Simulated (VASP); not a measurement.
# PdSO in VASP: single point with PBE

Aim: the single point of PdSO with PBE.

All numbers are computed with VASP 6.6.1; they aren't measurements. Logs are shortened: lines on timing, memory, paths and dates and some standing lists are left out, and cuts for length are marked.

### Step 1. The cell of the first run

The cell holds a slab with vacuum, 3 atoms: a = 3.858 Å, b = 3.858 Å, c = 29.564 Å, α = 90.00°, β = 90.00°, γ = 120.00°.

### Step 2. Single point, PBE

INCAR

```
PREC     = Accurate       # precision mode
ENCUT    = 520            # plane-wave cutoff, eV
EDIFF    = 1E-6           # SCF threshold, eV
ISMEAR   = -1             # smearing method
SIGMA    = 0.02           # smearing width, eV
LREAL    = F              # projectors in reciprocal space
LASPH    = T              # aspherical terms in the spheres
NELM     = 100            # most SCF steps
ALGO     = Normal         # electronic algorithm
ISIF     = 2              # what is computed and relaxed
LWAVE    = F              # write WAVECAR
LCHARG   = F              # write CHGCAR
LDIPOL   = T            
IDIPOL   = 3            
DIPOL    = 0.5 0.5 0.304
GGA      = PE             # functional
NBANDS   = 18             # bands
```

KPOINTS

```
Automatic mesh
0
Gamma
  12 12 1
```

POSCAR

```
PdSO
1.0
    3.8581936277      0.0000000000      0.0000000000
   -1.9290968139      3.3412936943      0.0000000000
    0.0000000000      0.0000000000     29.5638845584
Pd O S
1 1 1
Direct
    0.3333333333      0.6666666667      0.3020435415
    0.6666666667      0.3333333333      0.3328083315
    0.6666666667      0.3333333333      0.2784245926
```

Potentials or basis: VASP PAW PBE potentials, release 64 (Pd, O, S).

Launch:

```
$ cat potpaw_PBE.64/Pd/POTCAR potpaw_PBE.64/O/POTCAR potpaw_PBE.64/S/POTCAR > POTCAR
$ mpirun -np 1 vasp_std > vasp.out
```

OUTCAR:

```text
PREC = Accurate
   ENCUT = 520
   EDIFF = 1E-6
   ISMEAR = -1
   LREAL = F
   LASPH = T
   NELM = 100
   ISIF = 2
   GGA = PE

 ion  position               nearest neighbor table
   1  0.333  0.667  0.302-   3 2.33   3 2.33   3 2.33   2 2.41   2 2.41   2 2.41
   2  0.667  0.333  0.333-   3 1.61   1 2.41   1 2.41   1 2.41
   3  0.667  0.333  0.278-   2 1.61   1 2.33   1 2.33   1 2.33

  LATTYP: Found a hexagonal cell.
 ALAT       =     3.8581936277
 C/A-ratio  =     7.6626233443

  Lattice vectors:

 A1 = (   3.8581936277,   0.0000000000,   0.0000000000)
 A2 = (  -1.9290968139,   3.3412936943,   0.0000000000)
 A3 = (   0.0000000000,   0.0000000000,  29.5638845584)

Analysis of symmetry for initial positions (statically):
=====================================================================
 Subroutine PRICEL returns:
 Original cell was already a primitive cell.

 Routine SETGRP: Setting up the symmetry group for a
 hexagonal supercell.

 Subroutine GETGRP returns: Found  6 space group operations
 (whereof  6 operations were pure point group operations)
 out of a pool of 24 trial point group operations.

The static configuration has the point symmetry C_3v.

Analysis of symmetry for dynamics (positions and initial velocities):
=====================================================================
 Subroutine PRICEL returns:
 Original cell was already a primitive cell.

 Routine SETGRP: Setting up the symmetry group for a
 hexagonal supercell.

 Subroutine GETGRP returns: Found  6 space group operations
 (whereof  6 operations were pure point group operations)
 out of a pool of 24 trial point group operations.

The dynamic configuration has the point symmetry C_3v.

 Subroutine INISYM returns: Found  6 space group operations
 (whereof  6 operations are pure point group operations),
 and found     1 'primitive' translations

----------------------------------------------------------------------------------------

                                     Primitive cell

  volume of cell :     381.1186

  direct lattice vectors                    reciprocal lattice vectors
     3.858193628  0.000000000  0.000000000     0.259188651  0.149642637  0.000000000
    -1.929096814  3.341293694  0.000000000     0.000000000  0.299285274  0.000000000
     0.000000000  0.000000000 29.563884558     0.000000000  0.000000000  0.033825054

  length of vectors
     3.858193628  3.858193628 29.563884558     0.299285274  0.299285274  0.033825054
[... 83 lines left out ...]
   ISIF   =      2    stress and relaxation
   ISYM   =      2    0-nonsym 1-usesym 2-fastsym
   POTIM  = 0.5000    time-step for ionic-motion
   TEBEG  =    0.0;   TEEND  =   0.0 temperature during run
   PSTRESS=    0.0 pullay stress
   NELECT =      22.0000    total number of electrons
   NUPDOWN=      -1.0000    fix difference up-down
   EMIN   =  10.00;   EMAX   =-10.00  energy-range for DOS
   EFERMI =   0.00;   METHOD = LEGACY
   ISMEAR =    -1;   SIGMA  =   0.02  broadening in eV -4-tet -1-fermi 0-gaus
   EFERMI_NEDOS =   21; number of points for ismear=-14 and -15
   IALGO  =     38    algorithm
   IMIX   =      4    mixing-type and parameters
     AMIX     =   0.40;   BMIX     =  1.00
     AMIX_MAG =   1.60;   BMIX_MAG =  1.00
  volume/ion in A,a.u.               =     127.04       857.31
  Fermi-wavevector in a.u.,A,eV,Ry     =   0.632697  1.195624  5.446484  0.400305
  Thomas-Fermi vector in A             =   1.696101
   LORBIT       =      0    0 simple, 1 ext, 2 COOP (PROOUT), +10 PAW based schemes
   GGA     = PE    functional components
   LHFCALC =     F    Hartree Fock is set to
   AEXX    =    0.0000 exact exchange contribution
   IVDW    =     0    specifies the selected vdW correction
   LEPSILON=     F    determine dielectric tensor
   LRPA    =     F    only Hartree local field effects (RPA)
 non-spin polarized calculation
  energy-cutoff  :      520.00
  volume of cell :      381.12
 maximum number of plane-waves:     10317
 NGX is ok and might be reduce to    30
   NGX = 15   NGY = 15   NGZ =109

 dipolmoment           0.000000      0.000000     -0.000002 electrons x Angstroem

 number of electron      21.9999999 magnetization

 dipolmoment           0.000000      0.000000      0.088870 electrons x Angstroem

 Free energy of the ion-electron system (eV)
  ---------------------------------------------------
  ext. energy  EPLUGINS =         0.00000000
  ---------------------------------------------------
  free energy    TOTEN  =       -14.40961454 eV

  energy without entropy =      -14.40693890  energy(sigma->0) =      -14.40827672

 E-fermi :  -2.9334     XC(G=0):  -1.6937

 val. band max:       -2.9738498731   @ k =   0.0833  -0.0000   0.0000
 cond. band min:      -2.8801678531   @ k =   0.1667   0.1667   0.0000
 fundamental gap:      0.0936820200
 Fermi energy:        -2.9333698823

 k-point     1 :       0.0000    0.0000    0.0000
  band No.  band energies     occupation
      1     -25.0702      2.00000
      2     -16.4116      2.00000
      3     -10.6242      2.00000
      4     -10.6242      2.00000
      5      -9.9311      2.00000
      6      -7.1434      2.00000
[... 376 lines left out ...]
      5      -9.5287      2.00000
      6      -8.0260      2.00000
[... 10 lines left out ...]
     17       4.5506      0.00000
     18       4.9277      0.00000

------------------------ aborting loop because EDIFF is reached ----------------------------------------

 vacuum level on the upper side and lower side of the slab       (xc-potential included)         0.606        -0.619

  FORCE on cell =-STRESS in cart. coord.  units (eV):
  Direction    XX          YY          ZZ          XY          YZ          ZX
  --------------------------------------------------------------------------------------
  -------------------------------------------------------------------------------------
  Total        0.6740184      0.6740184      0.7672966     -0.0000000      0.0000000     -0.0000000
  in kB        2.8334930      2.8334930      3.2256238     -0.0000000      0.0000000     -0.0000000
  external PRESSURE =       2.9642033 kB  Pullay stress =       0.0000000 kB

 VOLUME and BASIS-vectors are now :
 -----------------------------------------------------------------------------
  energy-cutoff  :      520.00
  volume of cell :      381.12
      direct lattice vectors                 reciprocal lattice vectors
     3.858193628  0.000000000  0.000000000     0.259188651  0.149642637  0.000000000
    -1.929096814  3.341293694  0.000000000     0.000000000  0.299285274  0.000000000
     0.000000000  0.000000000 29.563884558     0.000000000  0.000000000  0.033825054

 POSITION                                       TOTAL-FORCE (eV/Angst)
 -----------------------------------------------------------------------------------
     -0.00000      2.22753      8.92958        -0.000000      0.000000      0.067013
      1.92910      1.11376      9.83911         0.000000      0.000000      0.474859
      1.92910      1.11376      8.23131         0.000000     -0.000000     -0.541872
 -----------------------------------------------------------------------------------
    total drift:                               -0.000000      0.000000      0.000658

  FREE ENERGIE OF THE ION-ELECTRON SYSTEM (eV)
  ---------------------------------------------------
  free  energy   TOTEN  =       -14.4096145448 eV

  energy  without entropy=      -14.4069388992  energy(sigma->0) =      -14.40827672

 vacuum level on the upper side and lower side of the slab         1.930         0.683
```

It took 2.1 min on 1 thread of Intel Xeon 6975P-C (Granite Rapids), shared host; peak memory 0.55 GiB.

What came out:

```yaml
Free_energy: -14.4096 eV
Largest_force: 0.542 eV/Å
Band_gap_on_the_k_mesh: zero (band 11 reaches -2.81 eV, above the bottom of band 12 at -2.88 eV)
```

Forces on the atoms (eV/Å):
```
Pd   0.000  0.000  0.067
O    0.000  0.000  0.475
S    0.000  0.000 -0.542
```
